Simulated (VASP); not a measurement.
InAs: single point with PBEsol

InAs, a slab with vacuum:

```xyz
14
Lattice="4.3047 0.0000 0.0000 0.0000 6.0878 0.0000 0.0000 0.0000 27.9141" Properties=species:S:1:pos:R:3 pbc="T T T"
In    2.1524    3.0439    7.5000
In    0.0000    0.0000    9.6524
In    2.1524    3.0439   11.8047
In    0.0000    0.0000   13.9571
In    2.1524    3.0439   16.1094
In    0.0000    0.0000   18.2618
In    2.1524    3.0439   20.4141
As    0.0000    4.5658    7.5000
As    2.1524    1.5219    9.6524
As    0.0000    4.5658   11.8047
As    2.1524    1.5219   13.9571
As    0.0000    4.5658   16.1094
As    2.1524    1.5219   18.2618
As    0.0000    4.5658   20.4141
```

- Program: VASP 6.6.1
- Task: single point
- Functional: PBEsol
- Potentials or basis: VASP PAW PBE potentials, release 64 (In_d, As)
- Cutoff: 520 eV
- k mesh: 8 × 6 × 1
- Occupations: gaussian, width 0.1 eV
- Spin: no spin polarisation
- Dipole correction: yes
- Further INCAR settings: ALGO = Normal; EDIFF = 1e-06; NBANDS = 76

The largest force is 1.364 eV/Å. The band gap on the k mesh is 0.13 eV (least direct gap 0.25 eV).

Forces on the atoms (eV/Å):
```
In   0.000  0.893  1.031
In   0.000 -0.322  0.167
In   0.000  0.264  0.105
In   0.000 -0.141  0.000
In   0.000  0.264 -0.105
In   0.000 -0.322 -0.167
In   0.000  0.893 -1.031
As   0.000 -0.176 -1.106
As   0.000 -0.503 -0.325
As   0.000 -0.030  0.068
As   0.000 -0.110  0.000
As   0.000 -0.030 -0.068
As   0.000 -0.503  0.325
As   0.000 -0.176  1.106
```

Levels at points of the mesh, in eV from the valence-band top:
```tsv
k point	band 59	band 60	band 61	band 62	band 63	band 64	band 65	band 66	band 67	band 68
(0.00, 0.00, 0.00)	-0.66	-0.43	-0.14	-0.03	-0.03	0.23	0.79	1.63	1.75	2.08
(0.50, 0.00, 0.00)	-1.90	-1.54	-1.48	-0.36	-0.18	0.61	0.77	1.70	1.92	2.21
(0.00, 0.50, 0.00)	-1.07	-0.75	-0.73	-0.38	-0.30	0.45	0.51	1.36	1.48	1.97
(0.50, 0.50, 0.00)	-1.38	-1.18	-1.18	-0.58	-0.16	0.13	0.65	1.78	2.13	2.75
```

Run time: 20 min on 4 MPI ranks on Intel(R) Xeon(R) Platinum 8259CL CPU @ 2.50GHz (Skylake/Cascade Lake), with other jobs on the host, peak memory 1.2 GiB a rank.

Caveat: semilocal functionals underestimate gaps, and a narrow one can read as zero; the PAW data sets were made with another functional, which shifts forces and pressure a little; spin-orbit coupling is left out, which moves the levels of the heavy elements.
